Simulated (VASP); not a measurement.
The system is CdO.

```
Cd O
1.0
     0.00000    2.36506    2.36506
     2.36506    0.00000    2.36506
     2.36506    2.36506    0.00000
Cd O
1 1
Direct
  0.00000 0.00000 0.00000
  0.50000 0.50000 0.50000
```

Base run:

* Program: VASP 6.6.1
* Functional: RPBE
* Dispersion: D3(BJ)
* Potentials or basis: VASP PAW PBE potentials, release 64 (Cd, O)
* Cutoff: 600 eV
* k mesh: 10 × 10 × 10
* Occupations: fermi-dirac, width 0.05 eV
* Spin: no spin polarisation

Its results: band gap on the k mesh zero (bands 9 and 10 overlap by 0.39 eV); pressure -11.9 GPa.

The run is repeated on the same cell with these changes: functional from RPBE to revPBE; dispersion from D3(BJ) to D4. What comes out?

Band gap on the k mesh zero (bands 9 and 10 overlap by 0.41 eV); pressure 1.1 GPa.

Several settings changed at once.

Caveats: semilocal functionals underestimate gaps, so a narrow gap can read as zero; the PAW data sets were made with another functional, which shifts forces and pressure a little; the cell stands under tension (at least some runs).

Wall time of the runs with 2 atoms in the input: RPBE+D3(BJ) single point, 20 s; revPBE+D4 single point, 22 s. They ran on one MPI rank of AMD EPYC 9R14 (Zen 4). Launch command: `mpirun -np 1 vasp_std > vasp.out`. The times give a sense of scale, and aren't a controlled comparison. The hosts were shared with other jobs.
